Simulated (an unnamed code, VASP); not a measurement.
# Two plane-wave programs on Zn36H2O37

```
CELL_PARAMETERS angstrom
9.75000 0.00000 0.00000
0.00000 10.41400 0.00000
0.00000 0.00000 22.06736
ATOMIC_POSITIONS crystal
Zn 0.16667 0.00000 0.11329
Zn 0.00000 0.25000 0.15580
Zn 0.99975 0.00191 0.24289
Zn 0.16672 0.25194 0.28246
Zn 0.16939 0.00038 0.37474
Zn 0.00068 0.27108 0.39847
Zn 0.16667 0.50000 0.11329
Zn 0.00000 0.75000 0.15580
Zn 0.99995 0.50357 0.24262
Zn 0.16920 0.75511 0.28385
Zn 0.16410 0.50607 0.37129
Zn 0.00063 0.77239 0.39692
Zn 0.50000 0.00000 0.11329
Zn 0.33333 0.25000 0.15580
Zn 0.33343 0.00221 0.24267
Zn 0.50011 0.25199 0.28249
Zn 0.49712 0.99992 0.37485
Zn 0.33361 0.27178 0.39946
Zn 0.50000 0.50000 0.11329
Zn 0.33333 0.75000 0.15580
Zn 0.33353 0.50329 0.24221
Zn 0.49744 0.75478 0.28407
Zn 0.50369 0.50559 0.37166
Zn 0.33353 0.76277 0.41459
Zn 0.83333 0.00000 0.11329
Zn 0.66667 0.25000 0.15580
Zn 0.66681 0.00187 0.24295
Zn 0.83348 0.25452 0.28226
Zn 0.83334 0.00260 0.37437
Zn 0.66645 0.26992 0.39835
Zn 0.83333 0.50000 0.11329
Zn 0.66667 0.75000 0.15580
Zn 0.66695 0.50332 0.24273
Zn 0.83297 0.75279 0.28209
Zn 0.83393 0.50307 0.37535
Zn 0.66486 0.77171 0.39810
O 0.16667 0.18850 0.11329
O 0.00000 0.43850 0.15580
O 0.99985 0.19190 0.24291
O 0.16725 0.44240 0.28444
O 0.16832 0.19292 0.37083
O 0.00228 0.44705 0.41382
O 0.16667 0.68850 0.11329
O 0.00000 0.93850 0.15580
O 0.00144 0.69280 0.24319
O 0.16678 0.94511 0.28481
O 0.16837 0.69487 0.37029
O 0.00034 0.94792 0.41328
O 0.50000 0.18850 0.11329
O 0.33333 0.43850 0.15580
O 0.33344 0.19206 0.24277
O 0.49958 0.44238 0.28452
O 0.49850 0.19244 0.37079
O 0.33345 0.44963 0.41385
O 0.50000 0.68850 0.11329
O 0.33333 0.93850 0.15580
O 0.33331 0.69203 0.24255
O 0.49987 0.94482 0.28486
O 0.49766 0.69439 0.37047
O 0.33307 0.94383 0.41440
O 0.83333 0.18850 0.11329
O 0.66667 0.43850 0.15580
O 0.66702 0.19189 0.24295
O 0.83363 0.44440 0.28520
O 0.83396 0.19317 0.37017
O 0.66586 0.44587 0.41319
O 0.83333 0.68850 0.11329
O 0.66667 0.93850 0.15580
O 0.66488 0.69256 0.24314
O 0.83336 0.94300 0.28484
O 0.83270 0.69293 0.37037
O 0.66645 0.94788 0.41314
O 0.33893 0.63616 0.48647
H 0.33495 0.54836 0.46310
H 0.26020 0.63848 0.51332
```

Alike in both runs: task single point; functional PBE; dispersion D3(BJ); k mesh 1 × 1 × 1; occupations gaussian, width 0.03 eV; no spin polarisation.

|  | VASP | unnamed code |
| --- | --- | --- |
| version | VASP 6.6.1 | unnamed code |
| potentials or method | VASP PAW PBE potentials, release 64 (Zn, O, H) | scalar-relativistic, plane waves, PAW |
| plane-wave cutoff (eV) | 520 | 550 |
| valence electrons in the cell | 656 | 656 |

```tsv
	VASP	unnamed code	unnamed code less VASP
rms of the force components (eV/Å)	0.336	0.344	+0.0084
```

Time and hardware:

|  | VASP | unnamed code |
| --- | --- | --- |
| wall time | not given | 2.4 s |
| run on | 1 core | 4 threads |
| processor | Intel Xeon 8259CL | AMD EPYC 7R13 (Zen 3) |
| GPUs | none | 1 NVIDIA H100 GPU |
| launch command | `mpirun -np 1 vasp_gam > vasp.out` | not recorded |

Each time is that of a single run on a shared host, so it is rough. A run may also have computed things that aren't shown. The unnamed code was a development build.
